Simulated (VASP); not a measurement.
# GaSb (R3m) in VASP: further runs

The runs below take GaSb through single point, with PBEsol.

All numbers are computed with VASP 6.6.1; they aren't measurements. Logs are shortened: lines on timing, memory, paths and dates and some standing lists are left out, and cuts for length are marked.

## 1. The cell of the first run

The structure is trigonal, space group R3m (No. 160). The conventional cell has a = 4.300 Å, b = 4.300 Å, c = 10.797 Å, α = 90.00°, β = 90.00°, γ = 120.00°. Within 3.5 Å of Ga (site symmetry 3m) lie 4 Sb at 2.65 to 2.67 Å. Sb (site symmetry 3m) has 4 Ga at 2.65 to 2.67 Å within 3.5 Å.

## 2. Single point, PBEsol (strained cell)

The input, INCAR:

```
PREC = Accurate ; ENCUT = 500
EDIFF = 1E-6 ; ISMEAR = 0
SIGMA = 0.1 ; LREAL = False
LASPH = True ; NELM = 120
ALGO = Normal ; ISIF = 2
LWAVE = False ; LCHARG = False
GGA = PS ; NBANDS = 16
GGA_COMPAT = False
```

The input, KPOINTS:

```
regular mesh
0
Gamma
  12 12 12
```

The input, POSCAR:

```
GaSb
1.0
    0.0509278407      3.0913199286      3.0913199286
    3.0913199286      0.0509278407      3.0913199286
    3.0913199286      3.0913199286      0.0509278407
Ga Sb
1 1
Direct
    0.0011531777      0.0011531777      0.0011531777
    0.2488468223      0.2488468223      0.2488468223
```

Potentials or basis: VASP PAW PBE potentials, release 64 (Ga_d, Sb).

Command:

```bash
> cat potpaw_PBE.64/Ga_d/POTCAR potpaw_PBE.64/Sb/POTCAR > POTCAR
> mpirun -np 1 vasp_std > vasp.out
```

OUTCAR:

```text
PREC = Accurate
   ENCUT = 500
   EDIFF = 1E-6
   ISMEAR = 0
   LREAL = False
   LASPH = True
   NELM = 120
   ISIF = 2
   GGA = PS

 ion  position               nearest neighbor table
   1  0.001  0.001  0.001-   2 2.65   2 2.65   2 2.65   2 2.67
   2  0.249  0.249  0.249-   1 2.65   1 2.65   1 2.65   1 2.67

  LATTYP: Found a trigonal (rhomboedric) cell.
 ALAT       =     4.3720831930
 COS(alpha) =     0.5164043865

  Lattice vectors:

 A1 = (   0.0509278407,   3.0913199286,   3.0913199286)
 A2 = (   3.0913199286,   0.0509278407,   3.0913199286)
 A3 = (   3.0913199286,   3.0913199286,   0.0509278407)

Analysis of symmetry for initial positions (statically):
=====================================================================
 Subroutine PRICEL returns:
 Original cell was already a primitive cell.

 Routine SETGRP: Setting up the symmetry group for a
 trigonal (rhombohedral) supercell.

 Subroutine GETGRP returns: Found  6 space group operations
 (whereof  6 operations were pure point group operations)
 out of a pool of 12 trial point group operations.

The static configuration has the point symmetry C_3v.

Analysis of symmetry for dynamics (positions and initial velocities):
=====================================================================
 Subroutine PRICEL returns:
 Original cell was already a primitive cell.

 Routine SETGRP: Setting up the symmetry group for a
 trigonal (rhombohedral) supercell.

 Subroutine GETGRP returns: Found  6 space group operations
 (whereof  6 operations were pure point group operations)
 out of a pool of 12 trial point group operations.

The dynamic configuration has the point symmetry C_3v.

 Subroutine INISYM returns: Found  6 space group operations
 (whereof  6 operations are pure point group operations),
 and found     1 'primitive' translations

----------------------------------------------------------------------------------------

                                     Primitive cell

  volume of cell :      57.6230

  direct lattice vectors                    reciprocal lattice vectors
     0.050927841  3.091319929  3.091319929    -0.165796040  0.163108908  0.163108908
     3.091319929  0.050927841  3.091319929     0.163108908 -0.165796040  0.163108908
     3.091319929  3.091319929  0.050927841     0.163108908  0.163108908 -0.165796040

  length of vectors
[... 80 lines left out ...]
   ENCUT  =  500.0 eV  36.75 Ry    6.06 a.u.   7.97  7.97  7.97*2*pi/ulx,y,z
   NELM   =    120;   NELMIN=  2; NELMDL= -5     # of ELM steps
   EDIFF  = 0.1E-05   stopping-criterion for ELM
   LREAL  =      F    real-space projection
   EDIFFG = 0.1E-04   stopping-criterion for IOM
   NSW    =      0    number of steps for IOM
   IBRION =     -1    ionic relax: 0-MD 1-quasi-New 2-CG
   NFREE  =      0    steps in history (QN), initial steepest desc. (CG)
   ISIF   =      2    stress and relaxation
   ISYM   =      2    0-nonsym 1-usesym 2-fastsym
   POTIM  = 0.5000    time-step for ionic-motion
   TEBEG  =    0.0;   TEEND  =   0.0 temperature during run
   PSTRESS=    0.0 pullay stress
   NELECT =      18.0000    total number of electrons
   NUPDOWN=      -1.0000    fix difference up-down
   EMIN   =  10.00;   EMAX   =-10.00  energy-range for DOS
   EFERMI =   0.00;   METHOD = LEGACY
   ISMEAR =     0;   SIGMA  =   0.10  broadening in eV -4-tet -1-fermi 0-gaus
   EFERMI_NEDOS =   21; number of points for ismear=-14 and -15
   IALGO  =     38    algorithm
   IMIX   =      4    mixing-type and parameters
     AMIX     =   0.40;   BMIX     =  1.00
     AMIX_MAG =   1.60;   BMIX_MAG =  1.00
  volume/ion in A,a.u.               =      28.81       194.43
  Fermi-wavevector in a.u.,A,eV,Ry     =   1.110794  2.099097 16.787744  1.233864
  Thomas-Fermi vector in A             =   2.247350
   LORBIT       =      0    0 simple, 1 ext, 2 COOP (PROOUT), +10 PAW based schemes
   GGA     = PS    functional components
   LHFCALC =     F    Hartree Fock is set to
   AEXX    =    0.0000 exact exchange contribution
   IVDW    =     0    specifies the selected vdW correction
   LEPSILON=     F    determine dielectric tensor
   LRPA    =     F    only Hartree local field effects (RPA)
 non-spin polarized calculation
 Gauss-broadening in eV      SIGMA  =   0.10
  energy-cutoff  :      500.00
  volume of cell :       57.62
 maximum number of plane-waves:      1480
   NGX = 15   NGY = 15   NGZ = 15

 number of electron      17.9999991 magnetization

 Free energy of the ion-electron system (eV)
  ---------------------------------------------------
  ext. energy  EPLUGINS =         0.00000000
  ---------------------------------------------------
  free energy    TOTEN  =        -8.14866636 eV

  energy without entropy =       -8.14853502  energy(sigma->0) =       -8.14860069

 E-fermi :   4.7556     XC(G=0):  -9.2393

 val. band max:        4.7303987037   @ k =   0.0000   0.0000   0.0000
 cond. band min:       4.9216118396   @ k =   0.5000  -0.0000  -0.0000
 fundamental gap:      0.1912131358
 Fermi energy:         4.7555543481

 k-point     1 :       0.0000    0.0000    0.0000
  band No.  band energies     occupation
      1     -10.3195      2.00000
      2     -10.3193      2.00000
      3     -10.3193      2.00000
      4     -10.2701      2.00000
      5     -10.2701      2.00000
      6      -6.7943      2.00000
[... 433 lines left out ...]
      3     -10.3052      2.00000
      4     -10.2713      2.00000
      5     -10.2701      2.00000
      6      -4.9566      2.00000
[... 8 lines left out ...]
     15      13.2500      0.00000
     16      13.7769      0.00000

 [... further k-points ...]

------------------------ aborting loop because EDIFF is reached ----------------------------------------

  FORCE on cell =-STRESS in cart. coord.  units (eV):
  Direction    XX          YY          ZZ          XY          YZ          ZX
  --------------------------------------------------------------------------------------
  -------------------------------------------------------------------------------------
  Total       -0.1428915     -0.1428915     -0.1428915     -0.2353647     -0.2353647     -0.2353647
  in kB       -3.9730238     -3.9730238     -3.9730238     -6.5441915     -6.5441915     -6.5441915
  external PRESSURE =      -3.9730238 kB  Pullay stress =       0.0000000 kB

 VOLUME and BASIS-vectors are now :
 -----------------------------------------------------------------------------
  energy-cutoff  :      500.00
  volume of cell :       57.62
      direct lattice vectors                 reciprocal lattice vectors
     0.050927841  3.091319929  3.091319929    -0.165796040  0.163108908  0.163108908
     3.091319929  0.050927841  3.091319929     0.163108908 -0.165796040  0.163108908
     3.091319929  3.091319929  0.050927841     0.163108908  0.163108908 -0.165796040

 POSITION                                       TOTAL-FORCE (eV/Angst)
 -----------------------------------------------------------------------------------
      0.00719      0.00719      0.00719        -0.001493     -0.001493     -0.001493
      1.55120      1.55120      1.55120         0.001493      0.001493      0.001493
 -----------------------------------------------------------------------------------
    total drift:                               -0.000325     -0.000325     -0.000324

  FREE ENERGIE OF THE ION-ELECTRON SYSTEM (eV)
  ---------------------------------------------------
  free  energy   TOTEN  =        -8.1486663621 eV

  energy  without entropy=       -8.1485350158  energy(sigma->0) =       -8.14860069
```

It took 2.3 min on 1 thread of Intel Xeon 8259CL, shared host; peak memory 0.31 GiB.

What came out:

```
Free energy            : -8.1487 eV
Pressure               : -0.4 GPa
Band gap on the k mesh : zero (filled and empty bands touch)
```

Forces in eV/Å, atoms in the order of the input:
```
Ga  -0.001 -0.001 -0.001
Sb   0.001  0.001  0.001
```

Caveat: the cell differs from its parent crystal (strained cell); semilocal functionals underestimate gaps, and a narrow one can read as zero; the PAW data sets were made with another functional, which shifts forces and pressure a little; spin-orbit coupling is left out, which moves the levels of the heavy elements.

## 3. Single point, PBEsol (strained cell)

The input, INCAR:

```
ALGO     = Normal         # electronic algorithm
EDIFF    = 1E-6           # SCF threshold, eV
ENCUT    = 500            # plane-wave cutoff, eV
GGA      = PS             # functional
GGA_COMPAT= False        
ISIF     = 2              # what is computed and relaxed
ISMEAR   = 0              # smearing method
LASPH    = True           # aspherical terms in the spheres
LCHARG   = False          # write CHGCAR
LREAL    = False          # projectors in reciprocal space
LWAVE    = False          # write WAVECAR
NBANDS   = 16             # bands
NELM     = 120            # most SCF steps
PREC     = Accurate       # precision mode
SIGMA    = 0.1            # smearing width, eV
```

The input, KPOINTS:

```
k-points
0
Gamma
  12 12 12
```

The input, POSCAR:

```
GaSb
1.0
    0.0486498540      3.0924589219      3.0924589219
    3.0924589219      0.0486498540      3.0924589219
    3.0924589219      3.0924589219      0.0486498540
Ga Sb
1 1
Direct
    0.0010778669      0.0010778669      0.0010778669
    0.2489221331      0.2489221331      0.2489221331
```

Potentials or basis: VASP PAW PBE potentials, release 64 (Ga_d, Sb).

Command:

```bash
> cat potpaw_PBE.64/Ga_d/POTCAR potpaw_PBE.64/Sb/POTCAR > POTCAR
> mpirun -np 1 vasp_std > vasp.out
```

OUTCAR:

```text
EDIFF = 1E-6
   ENCUT = 500
   GGA = PS
   ISIF = 2
   ISMEAR = 0
   LASPH = True
   LREAL = False
   NELM = 120
   PREC = Accurate

 ion  position               nearest neighbor table
   1  0.001  0.001  0.001-   2 2.65   2 2.65   2 2.65   2 2.68
   2  0.249  0.249  0.249-   1 2.65   1 2.65   1 2.65   1 2.68

  LATTYP: Found a trigonal (rhomboedric) cell.
 ALAT       =     4.3736679316
 COS(alpha) =     0.5156679595

  Lattice vectors:

[... 640 lines left out ...]

 [... further k-points ...]

------------------------ aborting loop because EDIFF is reached ----------------------------------------

  FORCE on cell =-STRESS in cart. coord.  units (eV):
  Direction    XX          YY          ZZ          XY          YZ          ZX
  --------------------------------------------------------------------------------------
  -------------------------------------------------------------------------------------
  Total       -0.1832719     -0.1832719     -0.1832719     -0.2256886     -0.2256886     -0.2256886
  in kB       -5.0843455     -5.0843455     -5.0843455     -6.2610715     -6.2610715     -6.2610715
  external PRESSURE =      -5.0843455 kB  Pullay stress =       0.0000000 kB

 VOLUME and BASIS-vectors are now :
 -----------------------------------------------------------------------------
  energy-cutoff  :      500.00
  volume of cell :       57.75
      direct lattice vectors                 reciprocal lattice vectors
     0.048649854  3.092458922  3.092458922    -0.165549887  0.162985832  0.162985832
     3.092458922  0.048649854  3.092458922     0.162985832 -0.165549887  0.162985832
     3.092458922  3.092458922  0.048649854     0.162985832  0.162985832 -0.165549887

 POSITION                                       TOTAL-FORCE (eV/Angst)
 -----------------------------------------------------------------------------------
      0.00672      0.00672      0.00672         0.000329      0.000329      0.000329
      1.55167      1.55167      1.55167        -0.000329     -0.000329     -0.000329
 -----------------------------------------------------------------------------------
    total drift:                               -0.000356     -0.000356     -0.000356

  FREE ENERGIE OF THE ION-ELECTRON SYSTEM (eV)
  ---------------------------------------------------
  free  energy   TOTEN  =        -8.1488266210 eV

  energy  without entropy=       -8.1486964946  energy(sigma->0) =       -8.14876156
```

Wall time 2.6 min (1 thread of Intel Xeon 8259CL, shared host); peak memory 0.3 GiB.

What came out:

| Quantity | Value |
| --- | --- |
| Free energy | -8.1488 eV |
| Pressure | -0.5 GPa |
| Band gap on the k mesh | zero (filled and empty bands touch) |

Stress tensor (GPa, compression positive):
```
-0.51 -0.63 -0.63
-0.63 -0.51 -0.63
-0.63 -0.63 -0.51
```

Caveat: the cell differs from its parent crystal (strained cell); semilocal functionals underestimate gaps, and a narrow one can read as zero; the PAW data sets were made with another functional, which shifts forces and pressure a little; spin-orbit coupling is left out, which moves the levels of the heavy elements.

## 4. Single point, PBEsol (strained cell)

The input, INCAR:

```
  PREC = Accurate
  ENCUT = 500
  EDIFF = 1E-6
  ISMEAR = 0
  SIGMA = 0.1
  LREAL = F
  LASPH = T
  NELM = 120
  ALGO = Normal
  ISIF = 2
  LWAVE = F
  LCHARG = F
  GGA = PS
  NBANDS = 16
  GGA_COMPAT = F
```

The input, KPOINTS:

```
regular mesh
0
Gamma
  12 12 12
```

The input, POSCAR:

```
GaSb
1.0
    0.0481703126      3.0926986926      3.0926986926
    3.0926986926      0.0481703126      3.0926986926
    3.0926986926      3.0926986926      0.0481703126
Ga Sb
1 1
Direct
    0.0010778669      0.0010778669      0.0010778669
    0.2489221331      0.2489221331      0.2489221331
```

Command:

```bash
> cat potpaw_PBE.64/Ga_d/POTCAR potpaw_PBE.64/Sb/POTCAR > POTCAR
> mpirun -np 1 vasp_std > vasp.out
```

It took 3 min on 1 thread of Intel Xeon 8259CL, shared host; peak memory 0.3 GiB.

It converged, with:

```
Free energy            : -8.1488 eV
Pressure               : -0.5 GPa
Band gap on the k mesh : zero (filled and empty bands touch)
```

Stress tensor (GPa, compression positive):
```
-0.53 -0.62 -0.62
-0.62 -0.53 -0.62
-0.62 -0.62 -0.53
```

Levels at points of the mesh, in eV from the Fermi level:
| k point | band 7 | band 8 | band 9 | band 10 | band 11 | band 12 |
| --- | --- | --- | --- | --- | --- | --- |
| (0.00, 0.00, 0.00) | -0.26 | -0.13 | -0.03 | -0.03 | 2.56 | 2.74 |
| (0.50, 0.00, 0.00) | -6.43 | -1.31 | -1.22 | 0.17 | 3.57 | 3.64 |
| (0.50, 0.50, 0.00) | -6.87 | -2.72 | -2.56 | 0.73 | 1.12 | 8.47 |
| (0.50, 0.50, 0.50) | -6.46 | -1.12 | -1.12 | 0.45 | 3.72 | 3.72 |

Caveat: the cell differs from its parent crystal (strained cell); semilocal functionals underestimate gaps, and a narrow one can read as zero; the PAW data sets were made with another functional, which shifts forces and pressure a little; spin-orbit coupling is left out, which moves the levels of the heavy elements.

The gap in the log of VASP goes by the Fermi energy; the results here count the filled bands.